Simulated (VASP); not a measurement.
# ZnH12Cl2O6 in VASP: a series of runs, part 2 of 2

VASP 6.6.1.

## 3. Single point, PBE+D3(BJ)

Contents of INCAR:

```
PREC = Accurate
ENCUT = 520
EDIFF = 1E-6
ISMEAR = -1
SIGMA = 0.05
LREAL = F
LASPH = T
NELM = 120
ALGO = Normal
ISIF = 2
LWAVE = F
LCHARG = F
GGA = PE
IVDW = 12
NBANDS = 53
GGA_COMPAT = F
```

Contents of KPOINTS:

```
Automatic mesh
0
Gamma
  1 1 1
```

Contents of POSCAR:

```
ZnH12Cl2O6
1.0
    6.2658270000      0.0000000000      0.0000000000
    0.0000000000      6.2658270000      0.0000000000
    0.0000000000      0.0000000000      6.2658270000
O H Zn Cl
6 12 1 2
Direct
    0.1675596853      0.4845489670      0.2821654667
    0.8062782455      0.7653419094      0.3180106952
    0.1611758512      0.5196760140      0.6297811925
    0.5347897412      0.3862379220      0.1706239256
    0.2162842989      0.0993324584      0.5803224379
    0.8001338052      1.0216368885      0.9223682684
    0.0870276182      0.6131832239      0.3281769509
    0.3362046223      0.4805271515      0.2850381921
    0.7467011138      0.6313931106      0.2487460953
    0.8067251139      0.8681535574      0.1953612827
    0.2248067175      0.3700229834      0.6178913015
   -0.0144753438      0.5000936030      0.6368832079
    0.5635808330      0.4219395141      0.0139965562
    0.6182902911      0.2649131551      0.1955368382
    0.3695282363      0.0596250104      0.6083953483
    0.2136350078      0.1002900335      0.4085015434
    0.7594847416      1.1554420510      0.8385325672
    0.7592134287      0.9171973628      0.8143059168
    0.1572019144      0.0163745344      0.0596090508
    0.6874750931      0.3816734806      0.6572635982
    0.1383536443      0.5149040981      0.9557238015
```

Potentials or basis: VASP PAW PBE potentials, release 64 (O, H, Zn, Cl).

Launch:

```
$ cat potpaw_PBE.64/O/POTCAR potpaw_PBE.64/H/POTCAR potpaw_PBE.64/Zn/POTCAR potpaw_PBE.64/Cl/POTCAR > POTCAR
$ mpirun -np 1 vasp_gam > vasp.out
```

Run time: 34 s. Hardware: 1 thread of Intel Xeon 8259CL, shared host; peak memory 0.32 GiB.

It converged, with:

* Free energy: -92.1396 eV
* Pressure: -2.5 GPa
* Largest force: 3.143 eV/Å
* Dispersion energy per atom: -0.064 eV

Forces in eV/Å, atoms in the order of the input:
```
O   -0.043 -0.019 -0.198
O   -0.092 -0.665 -1.364
O   -2.441  0.323  0.796
O   -0.194  2.339 -2.090
O    1.497  0.005 -1.397
O   -0.433  0.032  0.023
H    0.167  0.604 -0.077
H   -0.915  0.126 -0.382
H    0.116  1.030  0.802
H   -0.116 -0.510  0.709
H   -0.675 -0.415  0.019
H    1.686 -0.371 -0.601
H   -0.544 -0.395  1.327
H    1.019 -1.825  0.653
H   -1.064  0.209 -0.140
H   -0.171 -0.306  1.574
H    0.356  0.117  0.286
H    0.145 -0.586  0.044
Zn   0.388  0.169 -0.459
Cl   0.421  0.214  0.121
Cl   0.892 -0.077  0.353
```

Stress tensor (GPa, compression positive):
```
-3.02 -0.74  1.09
-0.74 -0.14 -0.40
 1.09 -0.40 -4.26
```

Levels at points of the mesh, in eV from the Fermi level:
| k point | band 34 | band 35 | band 36 | band 37 | band 38 | band 39 | band 40 | band 41 |
| --- | --- | --- | --- | --- | --- | --- | --- | --- |
| (0.00, 0.00, 0.00) | -2.42 | -2.22 | -2.11 | -1.04 | 1.04 | 3.15 | 4.07 | 4.85 |

Caveat: the k points lie up to 1.00 Å⁻¹ apart, too coarse for converged energies, forces and pressures.

## 4. Single point, PBE+D3(BJ)

Contents of INCAR:

```
  ALGO = Normal
  EDIFF = 1E-6
  ENCUT = 520
  GGA = PE
  GGA_COMPAT = False
  ISIF = 2
  ISMEAR = -1
  IVDW = 12
  LASPH = True
  LCHARG = False
  LREAL = False
  LWAVE = False
  NBANDS = 53
  NELM = 120
  PREC = Accurate
  SIGMA = 0.05
```

Contents of KPOINTS:

```
k-points
0
Gamma
  1 1 1
```

Contents of POSCAR:

```
ZnH12Cl2O6
1.0
    6.2658270000      0.0000000000      0.0000000000
    0.0000000000      6.2658270000      0.0000000000
    0.0000000000      0.0000000000      6.2658270000
O H Zn Cl
6 12 1 2
Direct
    0.1383536443      0.4889059337      0.2620563894
    0.8023841067      0.7791948293      0.3200056433
    0.1402049562      0.4951620911      0.6158963533
    0.5412533733      0.4030433652      0.2167790461
    0.2538850817      0.0488522904      0.5844400109
    0.8066453159      0.9822645917      0.9282094766
    0.0612848073      0.6237644289      0.2778882979
    0.2983006074      0.4921936083      0.2861872822
    0.7344760716      0.6791601492      0.4226257763
    0.7286508229      0.7707522088      0.1699855422
    0.2170343994      0.3477274428      0.5943349537
   -0.0307541207      0.4377075843      0.6172209989
    0.4971251201      0.2758614306      0.1353692019
    0.6557474376      0.3712518715      0.3082753482
    0.4043999300      0.0206836224      0.5700604246
    0.2018727935      0.0572789514      0.4407558651
    0.7407162694      1.0935188603      0.8377026688
    0.7980909783      0.8583064933      0.8399689299
    0.1829926042      0.0288868493      0.0502407743
    0.7056849798      0.3721934870      0.6552526905
    0.1518075746      0.4902624985      0.9301565460
```

Launch:

```
$ cat potpaw_PBE.64/O/POTCAR potpaw_PBE.64/H/POTCAR potpaw_PBE.64/Zn/POTCAR potpaw_PBE.64/Cl/POTCAR > POTCAR
$ mpirun -np 1 vasp_gam > vasp.out
```

It took 38 s on 1 thread of Intel Xeon 8259CL, shared host; peak memory 0.32 GiB.

It converged, with:

```
Free energy                : -92.4149 eV
Pressure                   : -0.5 GPa
Largest force              : 2.874 eV/Å
Dispersion energy per atom : -0.063 eV
```

Forces on the atoms (eV/Å):
```
O    0.475 -1.340 -0.268
O   -0.564 -0.342 -1.551
O   -0.019 -1.711 -0.027
O   -2.198  0.635 -1.739
O   -0.069  0.622  1.812
O   -0.153  0.559  0.663
H   -0.514  1.192  0.318
H    0.180  0.211 -0.188
H   -0.023  0.282 -0.767
H    0.811  0.102  2.661
H   -0.581  1.010  0.225
H    0.512  0.392 -0.089
H    0.363  0.070  0.211
H    1.280 -0.859  1.353
H    0.680 -0.071 -0.062
H   -0.639 -0.262 -1.874
H    0.177  0.435  0.057
H    0.143 -1.121 -0.690
Zn  -0.020 -0.261 -0.439
Cl   0.268 -0.060 -0.009
Cl  -0.108  0.518  0.403
```

Stress tensor (GPa, compression positive):
```
 0.05 -0.29  1.54
-0.29 -0.98  0.20
 1.54  0.20 -0.61
```

Levels at points of the mesh, in eV from the Fermi level:
```
           k point  band 33  band 34  band 35  band 36  band 37  band 38  band 39  band 40  band 41  band 42
(0.00, 0.00, 0.00)    -3.11    -2.77    -2.53    -2.17    -1.21     1.43     3.22     4.18     4.47     4.95
```

Caveat: the k points lie up to 1.00 Å⁻¹ apart, too coarse for converged energies, forces and pressures.

## 5. Single point, PBE+D3(BJ)

Contents of INCAR:

```
ALGO = Normal
EDIFF = 1E-6
ENCUT = 520
GGA = PE
GGA_COMPAT = False
ISIF = 2
ISMEAR = -1
IVDW = 12
LASPH = True
LCHARG = False
LREAL = False
LWAVE = False
NBANDS = 53
NELM = 120
PREC = Accurate
SIGMA = 0.05
```

KPOINTS is that of step 4.

Contents of POSCAR:

```
ZnH12Cl2O6
1.0
    6.2658270000      0.0000000000      0.0000000000
    0.0000000000      6.2658270000      0.0000000000
    0.0000000000      0.0000000000      6.2658270000
O H Zn Cl
6 12 1 2
Direct
    0.1323687998      0.4913956290      0.2458095316
    0.8376547900      0.7903824986      0.4150928521
    0.1213247669      0.5002053201      0.5969044469
    0.5160531882      0.3833971158      0.2168907632
    0.3128717087      0.1006092252      0.5596068963
    0.7805513941      0.9598094553      0.9863502455
    0.1005773061      0.6344733105      0.2806812253
    0.2934967723      0.4833839172      0.2395693338
    0.7083023518      0.7427750559      0.5130049074
    0.7598198929      0.8803785997      0.3086902974
    0.2072192545      0.3636710685      0.5570533626
   -0.0420535071      0.4676796854      0.5828440523
    0.6185775637      0.4107678045      0.1094508355
    0.5765719354      0.4235993110      0.3515417837
    0.4705683703      0.1303100133      0.5945424283
    0.3047642394      0.0392446201      0.4200562831
    0.6819051978      1.0769368513      0.9371468443
    0.7610168618      0.8528483152      0.8692228496
    0.2041390546      0.0054422186      0.0106769625
    0.6761597471      0.3626975338      0.6885124661
    0.1303578921      0.5166117737      0.9203094819
```

Launch:

```
$ cat potpaw_PBE.64/O/POTCAR potpaw_PBE.64/H/POTCAR potpaw_PBE.64/Zn/POTCAR potpaw_PBE.64/Cl/POTCAR > POTCAR
$ mpirun -np 1 vasp_gam > vasp.out
```

Wall time 32 s (1 thread of Intel Xeon 8259CL, shared host); peak memory 0.32 GiB.

It converged, with:

| Property | Result |
| --- | --- |
| Free energy | -92.3858 eV |
| Pressure | -1.1 GPa |
| Largest force | 3.194 eV/Å |
| Dispersion energy per atom | -0.063 eV |

Forces on the atoms (eV/Å):
```
O   -0.128 -1.518 -0.913
O   -3.017 -0.096  1.046
O    0.111  0.072 -0.242
O   -1.526 -0.247  0.299
O    0.771  0.871  1.869
O   -0.844 -0.029 -0.908
H   -1.071  2.441  0.764
H    0.924 -0.656 -0.112
H    2.301  0.482 -1.489
H    0.725 -0.439  0.171
H   -0.680 -0.058  0.777
H    0.842 -0.283  0.264
H    0.864  0.468 -1.210
H    0.803 -0.011  1.050
H   -1.238  0.013 -0.448
H   -0.084 -0.620 -1.555
H    0.651 -0.433  0.277
H    0.257  0.495  0.875
Zn  -0.053  0.094 -0.200
Cl   0.347  0.196  0.009
Cl   0.045 -0.743 -0.325
```

Stress tensor (GPa, compression positive):
```
-2.09  0.03  1.49
 0.03 -0.61  0.72
 1.49  0.72 -0.52
```

Levels at points of the mesh, in eV from the Fermi level:
```tsv
k point	band 34	band 35	band 36	band 37	band 38	band 39	band 40	band 41
(0.00, 0.00, 0.00)	-2.61	-2.39	-2.15	-1.10	1.11	2.93	4.10	4.81
```

Caveat: the k points lie up to 1.00 Å⁻¹ apart, too coarse for converged energies, forces and pressures; the atoms stand as in a frame of molecular dynamics.

## 6. Summary

| cell | pressure (GPa) | largest force (eV/Å) |
| --- | --- | --- |
| as given, atomic positions A | -1.1 | 3.20 |
| as given, atomic positions B | -2.5 | 3.14 |
| as given, atomic positions C | -0.5 | 2.87 |
| as given, atomic positions D | -1.1 | 3.19 |

Alike in all rows: task single point; level PBE+D3(BJ); potentials or basis VASP PAW PBE potentials, release 64 (O, H, Zn, Cl); no spin polarisation; k mesh 1 × 1 × 1; cutoff (eV) 520; smearing fermi-dirac 0.05 eV.

Caveats: all runs use coarse meshes; the atoms stand as in a frame of molecular dynamics (at least some runs).

Absolute energies hang on the potentials; compare differences alone.
